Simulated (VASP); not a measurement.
Here is a VASP 6.6.1 calculation.

File POSCAR:

```
Si
1.0
    5.4310000000      0.0000000000      0.0000000000
    0.0000000000      5.4310000000      0.0000000000
    0.0000000000      0.0000000000      5.4310000000
Si
8
Direct
    0.0110000000      0.0170000000      0.0290000000
    0.0000000000      0.5000000000      0.5000000000
    0.5000000000      0.0000000000      0.5000000000
    0.5000000000      0.5000000000      0.0000000000
    0.2500000000      0.2500000000      0.2500000000
    0.2500000000      0.7500000000      0.7500000000
    0.7500000000      0.2500000000      0.7500000000
    0.7500000000      0.7500000000      0.2500000000
```

Contents of INCAR.step1:

```
PREC = Accurate
ENCUT = 550
ISMEAR = 0
SIGMA = 0.01
LREAL = False
LASPH = True
NELM = 120
NBANDS = 26
GGA = PE
ALGO = Normal
EDIFF = 1E-5
LWAVE = True
LCHARG = False
GGA_COMPAT = False
```

The input INCAR.step2:

```
PREC = Accurate
ENCUT = 550
EDIFF = 1E-6
ISMEAR = 0
SIGMA = 0.01
LREAL = False
LASPH = True
NELM = 120
ALGO = Normal
ISIF = 2
LWAVE = False
LCHARG = False
METAGGA = R2SCAN
LMIXTAU = True
NBANDS = 26
ISTART = 1
GGA_COMPAT = False
```

File KPOINTS:

```
Automatic mesh
0
Gamma
  2 2 2
```

Potentials or basis: VASP PAW PBE potentials, release 64 (Si).

Run with:

```console
$ cat potpaw_PBE.64/Si/POTCAR > POTCAR
$ cp INCAR.step1 INCAR
$ mpirun -np 1 vasp_std > vasp.out
$ cp INCAR.step2 INCAR
$ mpirun -np 1 vasp_std > vasp.out
```

(1) Predict the pressure.

(2) What does it give for the largest force?

(3) What does it give for the band gap on the k mesh?

Results:

(1) 1.7 GPa.

(2) 3.218 eV/Å.

(3) 0.49 eV.

Caveat: the k points lie up to 0.58 Å⁻¹ apart; the PAW data sets were made with another functional, which shifts forces and pressure a little.

The r2SCAN single point behind this (8 atoms in its input) took 92 s of wall time on one MPI rank of Intel Xeon Platinum 8559C (Emerald Rapids). The host was shared with other jobs, which can slow a run.
